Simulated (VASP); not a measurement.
Write the native input for VASP 6.6.1 that does the following.

| Item | Value |
| --- | --- |
| Task | single point |
| Functional | PBE |
| Potentials or basis | VASP PAW PBE potentials, release 64 (O, Cu) |
| Cutoff | 600 eV |
| k mesh | 6 × 6 × 6 |
| Occupations | fermi-dirac, width 0.02 eV |
| Spin | no spin polarisation |
| Dipole correction | no |
| Further INCAR settings | ALGO = Normal; EDIFF = 1e-06; NBANDS = 21 |

The structure of Cu2O lies in POSCAR:

```
Cu2O
1.0
    0.0000000000      2.5462829299      2.5462829299
    2.5462829299      0.0000000000      2.5462829299
    2.5462829299      2.5462829299      0.0000000000
O Cu
1 2
Direct
    0.0000000000      0.0000000000      0.0000000000
    0.2500000000      0.2500000000      0.2500000000
    0.7500000000      0.7500000000      0.7500000000
```

These files were run (other wordings do the same):

INCAR

```
PREC     = Accurate       # precision mode
ENCUT    = 600            # plane-wave cutoff, eV
EDIFF    = 1E-6           # SCF threshold, eV
ISMEAR   = -1             # smearing method
SIGMA    = 0.02           # smearing width, eV
LREAL    = False          # projectors in reciprocal space
LASPH    = True           # aspherical terms in the spheres
NELM     = 120            # most SCF steps
ALGO     = Normal         # electronic algorithm
ISIF     = 2              # what is computed and relaxed
LWAVE    = False          # write WAVECAR
LCHARG   = False          # write CHGCAR
GGA      = PE             # functional
NBANDS   = 21             # bands
GGA_COMPAT= False
```

KPOINTS

```
Automatic mesh
0
Gamma
  6 6 6
```

Potentials or basis: VASP PAW PBE potentials, release 64 (O, Cu).

Launch:

```sh
$ cat potpaw_PBE.64/O/POTCAR potpaw_PBE.64/Cu/POTCAR > POTCAR
$ mpirun -np 1 vasp_std > vasp.out
```

Results of the run:

```yaml
Pressure: 6.2 GPa
Band_gap_on_the_k_mesh: zero (bands 14 and 15 overlap by 0.11 eV)
```

Caveat: the cell stands under pressure.

Wall time 11 s on 1 thread of AMD EPYC 9R45 96-Core Processor (Zen 5) (shared host), peak memory 0.14 GiB.
